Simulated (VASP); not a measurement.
BaTe:

```xyz
2
Lattice="0.0000 3.5324 3.5324 3.6744 0.0000 3.5324 3.6744 3.5324 0.0000" Properties=species:S:1:pos:R:3 pbc="T T T"
Ba    0.0000    0.0000    0.0000
Te    3.6744    3.5324    3.5324
```

This cell differs from its parent crystal: uniaxial x strain +4.0%.

Program: VASP 6.6.1. Alike in all runs: task single point; potentials or basis VASP PAW PBE potentials, release 64 (Ba_sv, Te); no spin polarisation; cell as given; cutoff (eV) 520.

Task: Order these runs on this cell by their band gap on the k mesh, lowest first.
A. level HSE06; k mesh 4 × 4 × 4; smearing gaussian 0.01 eV; grid for exact exchange (PRECFOCK) Normal; share of exact exchange 0.25; screening parameter 0.2079 1/Å
B. level r2SCAN; k mesh 6 × 6 × 6; smearing gaussian 0.01 eV
C. level PBE; k mesh 6 × 6 × 6; smearing fermi-dirac 0.02 eV

Result: C (1.63 eV), B (1.98 eV), A (2.36 eV).

Caveats: spin-orbit coupling is left out, which moves the levels of the heavy elements.

A k mesh can miss the band edges.

Wall-clock times with 2 atoms in the input: PBE single point, 92 s; r2SCAN single point, 6.8 min; HSE06 single point, 40 min. They ran on one MPI rank of Intel Xeon 8259CL. Launch command: `mpirun -np 1 vasp_std > vasp.out`. This isn't a like-for-like benchmark. The hosts were shared with other jobs, which can slow a run.
